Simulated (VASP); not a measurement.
# Ga (P4/nmm) in VASP: single point with PBEsol

Aim: the single point of Ga with PBEsol.

Everything below comes from runs of VASP 6.6.1. Logs are shortened: lines on timing, memory, paths and dates and some standing lists are left out, and cuts for length are marked.

## 1. The cell of the first run

It takes space group P4/nmm (No. 129, tetragonal). The conventional cell has a = 3.570 Å, b = 3.570 Å, c = 7.558 Å, α = 90.00°, β = 90.00°, γ = 90.00°. Ga (site symmetry 4mm) has 8 Ga at 2.83 to 3.57 Å within 3.7 Å.

## 2. Single point, PBEsol

File INCAR:

```
PREC = Accurate
ENCUT = 500
EDIFF = 1E-6
ISMEAR = -1
SIGMA = 0.1
LREAL = F
LASPH = T
NELM = 120
ALGO = Normal
ISIF = 2
LWAVE = F
LCHARG = F
GGA = PS
NBANDS = 20
GGA_COMPAT = F
```

File KPOINTS:

```
regular mesh
0
Gamma
  7 7 3
```

File POSCAR:

```
Ga
1.0
    3.5700000000      0.0000000000      0.0000000000
    0.0000000000      3.5700000000      0.0000000000
    0.0000000000      0.0000000000      7.5580000000
Ga
2
Direct
    0.0000000000      0.5000000000      0.0839000000
    0.5000000000      0.0000000000      0.9161000000
```

Potentials or basis: VASP PAW PBE potentials, release 64 (Ga_d).

Run with:

```sh
cat potpaw_PBE.64/Ga_d/POTCAR > POTCAR
mpirun -np 1 vasp_std > vasp.out
```

OUTCAR:

```text
PREC = Accurate
   ENCUT = 500
   EDIFF = 1E-6
   ISMEAR = -1
   LREAL = F
   LASPH = T
   NELM = 120
   ISIF = 2
   GGA = PS

 ion  position               nearest neighbor table
   1  0.000  0.500  0.084-   2 2.83   2 2.83   2 2.83   2 2.83
   2  0.500  0.000  0.916-   1 2.83   1 2.83   1 2.83   1 2.83

  LATTYP: Found a simple tetragonal cell.
 ALAT       =     3.5700000000
 C/A-ratio  =     2.1170868347

  Lattice vectors:

 A1 = (   3.5700000000,   0.0000000000,   0.0000000000)
 A2 = (   0.0000000000,   3.5700000000,   0.0000000000)
 A3 = (   0.0000000000,   0.0000000000,   7.5580000000)

Analysis of symmetry for initial positions (statically):
=====================================================================
 Subroutine PRICEL returns:
 Original cell was already a primitive cell.

 Routine SETGRP: Setting up the symmetry group for a
 simple tetragonal supercell.

 Subroutine GETGRP returns: Found 16 space group operations
 (whereof  8 operations were pure point group operations)
 out of a pool of 16 trial point group operations.

The static configuration has the point symmetry D_2d.
 The point group associated with its full space group is D_4h.

Analysis of symmetry for dynamics (positions and initial velocities):
=====================================================================
 Subroutine PRICEL returns:
 Original cell was already a primitive cell.

 Routine SETGRP: Setting up the symmetry group for a
 simple tetragonal supercell.

 Subroutine GETGRP returns: Found 16 space group operations
 (whereof  8 operations were pure point group operations)
 out of a pool of 16 trial point group operations.

The dynamic configuration has the point symmetry D_2d.
 The point group associated with its full space group is D_4h.

 Subroutine INISYM returns: Found 16 space group operations
 (whereof  8 operations are pure point group operations),
 and found     1 'primitive' translations

----------------------------------------------------------------------------------------

                                     Primitive cell

  volume of cell :      96.3260

  direct lattice vectors                    reciprocal lattice vectors
     3.570000000  0.000000000  0.000000000     0.280112045  0.000000000  0.000000000
     0.000000000  3.570000000  0.000000000     0.000000000  0.280112045  0.000000000
     0.000000000  0.000000000  7.558000000     0.000000000  0.000000000  0.132310135

  length of vectors
     3.570000000  3.570000000  7.558000000     0.280112045  0.280112045  0.132310135

  position of ions in fractional coordinates (direct lattice)
     0.000000000  0.500000000  0.083900000
     0.500000000  0.000000000  0.916100000

  ion indices of the primitive-cell ions
   primitive index   ion index
                 1           1
                 2           2

----------------------------------------------------------------------------------------

 KPOINTS: regular mesh

Automatic generation of k-mesh.
 Grid dimensions read from file:
 generate k-points for:    7    7    3

 Generating k-lattice:

  Cartesian coordinates                     Fractional coordinates (reciprocal lattice)
     0.040016006  0.000000000  0.000000000     0.142857143  0.000000000  0.000000000
     0.000000000  0.040016006  0.000000000     0.000000000  0.142857143  0.000000000
     0.000000000  0.000000000  0.044103378     0.000000000  0.000000000  0.333333333

  Length of vectors
     0.040016006  0.040016006  0.044103378

  Shift w.r.t. Gamma in fractional coordinates (k-lattice)
     0.000000000  0.000000000  0.000000000

 Subroutine IBZKPT returns following result:
 ===========================================

 Found     20 irreducible k-points:

 Following reciprocal coordinates:
            Coordinates               Weight
  0.000000  0.000000  0.000000      1.000000
  0.142857  0.000000  0.000000      4.000000
  0.285714  0.000000  0.000000      4.000000
  0.428571  0.000000  0.000000      4.000000
  0.142857  0.142857  0.000000      4.000000
  0.285714  0.142857  0.000000      8.000000
[... 12 lines left out ...]
  0.428571  0.285714  0.333333     16.000000
  0.428571  0.428571  0.333333      8.000000
   k-points           NKPTS =     20   k-points in BZ     NKDIM =     20   number of bands    NBANDS=     20
   number of dos      NEDOS =    301   number of ions     NIONS =      2
   total plane-waves  NPLWV =  43904
   dimension x,y,z NGX =    28 NGY =   28 NGZ =   56
   dimension x,y,z NGXF=    56 NGYF=   56 NGZF=  112
   ions per type =               2
   NGX,Y,Z   is equivalent  to a cutoff of  13.04, 13.04, 12.32 a.u.
   NGXF,Y,Z  is equivalent  to a cutoff of  26.08, 26.08, 24.64 a.u.
 SYSTEM =  unknown system
   PREC   = accura    normal or accurate (medium, high low for compatibility)
   ISTART =      0    job   : 0-new  1-cont  2-samecut
   ICHARG =      2    charge: 1-file 2-atom 10-const
   ISPIN  =      1    spin polarized calculation?
   LNONCOLLINEAR =      F non collinear calculations
   LSORBIT =      F    spin-orbit coupling
   LASPH  =      T    aspherical Exc in radial PAW
   ENCUT  =  500.0 eV  36.75 Ry    6.06 a.u.   6.51  6.51 13.78*2*pi/ulx,y,z
   NELM   =    120;   NELMIN=  2; NELMDL= -5     # of ELM steps
   EDIFF  = 0.1E-05   stopping-criterion for ELM
   LREAL  =      F    real-space projection
   EDIFFG = 0.1E-04   stopping-criterion for IOM
   NSW    =      0    number of steps for IOM
   IBRION =     -1    ionic relax: 0-MD 1-quasi-New 2-CG
   NFREE  =      0    steps in history (QN), initial steepest desc. (CG)
   ISIF   =      2    stress and relaxation
   ISYM   =      2    0-nonsym 1-usesym 2-fastsym
   POTIM  = 0.5000    time-step for ionic-motion
   TEBEG  =    0.0;   TEEND  =   0.0 temperature during run
   PSTRESS=    0.0 pullay stress
   NELECT =      26.0000    total number of electrons
   NUPDOWN=      -1.0000    fix difference up-down
   EMIN   =  10.00;   EMAX   =-10.00  energy-range for DOS
   EFERMI =   0.00;   METHOD = LEGACY
   ISMEAR =    -1;   SIGMA  =   0.10  broadening in eV -4-tet -1-fermi 0-gaus
   EFERMI_NEDOS =   21; number of points for ismear=-14 and -15
   IALGO  =     38    algorithm
   IMIX   =      4    mixing-type and parameters
     AMIX     =   0.40;   BMIX     =  1.00
     AMIX_MAG =   1.60;   BMIX_MAG =  1.00
  volume/ion in A,a.u.               =      48.16       325.02
  Fermi-wavevector in a.u.,A,eV,Ry     =   1.057998  1.999326 15.229814  1.119360
  Thomas-Fermi vector in A             =   2.193291
   LORBIT       =      0    0 simple, 1 ext, 2 COOP (PROOUT), +10 PAW based schemes
   GGA     = PS    functional components
   LHFCALC =     F    Hartree Fock is set to
   AEXX    =    0.0000 exact exchange contribution
   IVDW    =     0    specifies the selected vdW correction
   LEPSILON=     F    determine dielectric tensor
   LRPA    =     F    only Hartree local field effects (RPA)
 non-spin polarized calculation
  energy-cutoff  :      500.00
  volume of cell :       96.33
 maximum number of plane-waves:      2472
 NGX is ok and might be reduce to    28
   NGX = 13   NGY = 13   NGZ = 27

 number of electron      26.0000000 magnetization

 Free energy of the ion-electron system (eV)
  ---------------------------------------------------
  ext. energy  EPLUGINS =         0.00000000
  ---------------------------------------------------
  free energy    TOTEN  =        -5.41686997 eV

  energy without entropy =       -5.39429122  energy(sigma->0) =       -5.40558060

 E-fermi :  -0.1951     XC(G=0):  -6.2105

 val. band max:       -0.3734908596   @ k =   0.2857   0.2857   0.0000
 cond. band min:      -0.0571192608   @ k =   0.1429   0.0000   0.3333
 fundamental gap:      0.3163715989
 Fermi energy:        -0.1951391175

 k-point     1 :       0.0000    0.0000    0.0000
  band No.  band energies     occupation
      1     -15.2468      2.00000
      2     -15.2318      2.00000
      3     -15.2033      2.00000
      4     -15.1793      2.00000
      5     -15.1793      2.00000
      6     -15.1212      2.00000
[... 12 lines left out ...]
     19       7.8074      0.00000
     20       7.9098      0.00000

 k-point     2 :       0.1429    0.0000    0.0000
  band No.  band energies     occupation
      1     -15.2437      2.00000
      2     -15.2412      2.00000
      3     -15.2082      2.00000
      4     -15.1892      2.00000
      5     -15.1519      2.00000
      6     -15.1461      2.00000
[... 12 lines left out ...]
     19       7.7234      0.00000
     20       7.8160      0.00000

 k-point     3 :       0.2857    0.0000    0.0000
  band No.  band energies     occupation
      1     -15.2551      2.00000
      2     -15.2539      2.00000
      3     -15.2137      2.00000
      4     -15.1903      2.00000
      5     -15.1680      2.00000
      6     -15.1131      2.00000
[... 12 lines left out ...]
     19       7.3350      0.00000
     20       7.3803      0.00000

 k-point     4 :       0.4286    0.0000    0.0000
  band No.  band energies     occupation
      1     -15.2563      2.00000
      2     -15.2520      2.00000
      3     -15.2403      2.00000
      4     -15.2295      2.00000
      5     -15.1141      2.00000
      6     -15.0772      2.00000
[... 12 lines left out ...]
     19       6.6670      0.00000
     20       7.7948      0.00000

 k-point     5 :       0.1429    0.1429    0.0000
  band No.  band energies     occupation
      1     -15.2507      2.00000
      2     -15.2308      2.00000
      3     -15.2261      2.00000
      4     -15.1673      2.00000
      5     -15.1530      2.00000
      6     -15.1419      2.00000
[... 12 lines left out ...]
     19       7.2236      0.00000
     20       8.3203      0.00000

 k-point     6 :       0.2857    0.1429    0.0000
  band No.  band energies     occupation
      1     -15.2623      2.00000
      2     -15.2412      2.00000
      3     -15.2169      2.00000
      4     -15.1699      2.00000
      5     -15.1540      2.00000
      6     -15.1209      2.00000
[... 12 lines left out ...]
     19       7.0199      0.00000
     20       7.9592      0.00000

 k-point     7 :       0.4286    0.1429    0.0000
  band No.  band energies     occupation
      1     -15.2599      2.00000
      2     -15.2448      2.00000
      3     -15.2292      2.00000
      4     -15.2079      2.00000
      5     -15.1115      2.00000
      6     -15.0826      2.00000
[... 12 lines left out ...]
     19       7.5813      0.00000
     20       8.2805      0.00000
[... 185 lines left out ...]
 k-point    16 :       0.2857    0.1429    0.3333
  band No.  band energies     occupation
      1     -15.2623      2.00000
      2     -15.2412      2.00000
      3     -15.2169      2.00000
      4     -15.1699      2.00000
      5     -15.1540      2.00000
      6     -15.1209      2.00000
[... 12 lines left out ...]
     19       7.3315      0.00000
     20       7.7462      0.00000

 k-point    17 :       0.4286    0.1429    0.3333
  band No.  band energies     occupation
      1     -15.2598      2.00000
      2     -15.2448      2.00000
      3     -15.2292      2.00000
      4     -15.2079      2.00000
      5     -15.1115      2.00000
      6     -15.0826      2.00000
[... 12 lines left out ...]
     19       6.6631      0.00000
     20       8.0189      0.00000

 k-point    18 :       0.2857    0.2857    0.3333
  band No.  band energies     occupation
      1     -15.2656      2.00000
      2     -15.2181      2.00000
      3     -15.2166      2.00000
      4     -15.1418      2.00000
      5     -15.1391      2.00000
      6     -15.1162      2.00000
[... 12 lines left out ...]
     19       6.8251      0.00000
     20       7.3848      0.00000

 k-point    19 :       0.4286    0.2857    0.3333
  band No.  band energies     occupation
      1     -15.2531      2.00000
      2     -15.2289      2.00000
      3     -15.1983      2.00000
      4     -15.1670      2.00000
      5     -15.1217      2.00000
      6     -15.0913      2.00000
[... 12 lines left out ...]
     19       6.2445      0.00000
     20       7.6624      0.00000

 k-point    20 :       0.4286    0.4286    0.3333
  band No.  band energies     occupation
      1     -15.2319      2.00000
      2     -15.2147      2.00000
      3     -15.1682      2.00000
      4     -15.1420      2.00000
      5     -15.1351      2.00000
      6     -15.1178      2.00000
[... 12 lines left out ...]
     19       6.7997      0.00000
     20       8.1422      0.00000

------------------------ aborting loop because EDIFF is reached ----------------------------------------

  FORCE on cell =-STRESS in cart. coord.  units (eV):
  Direction    XX          YY          ZZ          XY          YZ          ZX
  --------------------------------------------------------------------------------------
  -------------------------------------------------------------------------------------
  Total       -2.4635837     -2.4635837     -0.4337801      0.0000000      0.0000000     -0.0000000
  in kB      -40.9764738    -40.9764738     -7.2150087      0.0000000      0.0000000     -0.0000000
  external PRESSURE =     -29.7226521 kB  Pullay stress =       0.0000000 kB

 VOLUME and BASIS-vectors are now :
 -----------------------------------------------------------------------------
  energy-cutoff  :      500.00
  volume of cell :       96.33
      direct lattice vectors                 reciprocal lattice vectors
     3.570000000  0.000000000  0.000000000     0.280112045  0.000000000  0.000000000
     0.000000000  3.570000000  0.000000000     0.000000000  0.280112045  0.000000000
     0.000000000  0.000000000  7.558000000     0.000000000  0.000000000  0.132310135

 POSITION                                       TOTAL-FORCE (eV/Angst)
 -----------------------------------------------------------------------------------
      0.00000      1.78500      0.63412         0.000000      0.000000     -0.318644
      1.78500      0.00000      6.92388        -0.000000      0.000000      0.318644
 -----------------------------------------------------------------------------------
    total drift:                                0.000000      0.000000      0.000000

  FREE ENERGIE OF THE ION-ELECTRON SYSTEM (eV)
  ---------------------------------------------------
  free  energy   TOTEN  =        -5.4168699682 eV

  energy  without entropy=       -5.3942912243  energy(sigma->0) =       -5.40558060
```

It took 14 s on 1 thread of Intel Xeon 6975P-C (Granite Rapids), shared host; peak memory 0.2 GiB.

What came out:

```yaml
Free_energy: -5.4169 eV
Pressure: -3.0 GPa
Largest_force: 0.319 eV/Å
Band_gap_on_the_k_mesh: zero (bands 13 and 14 overlap by 2.58 eV)
```

Forces in eV/Å, atoms in the order of the input:
```
Ga   0.000  0.000 -0.319
Ga   0.000  0.000  0.319
```

Levels at points of the mesh, in eV from the Fermi level:
```csv
k point,band 10,band 11,band 12,band 13,band 14,band 15,band 16,band 17
"(0.00, 0.00, 0.00)",-14.76,-8.96,-3.41,0.96,2.18,2.18,3.47,5.90
```

Caveat: the PAW data sets were made with another functional, which shifts forces and pressure a little.

The gap in the log of VASP goes by the Fermi energy; the results here count the filled bands.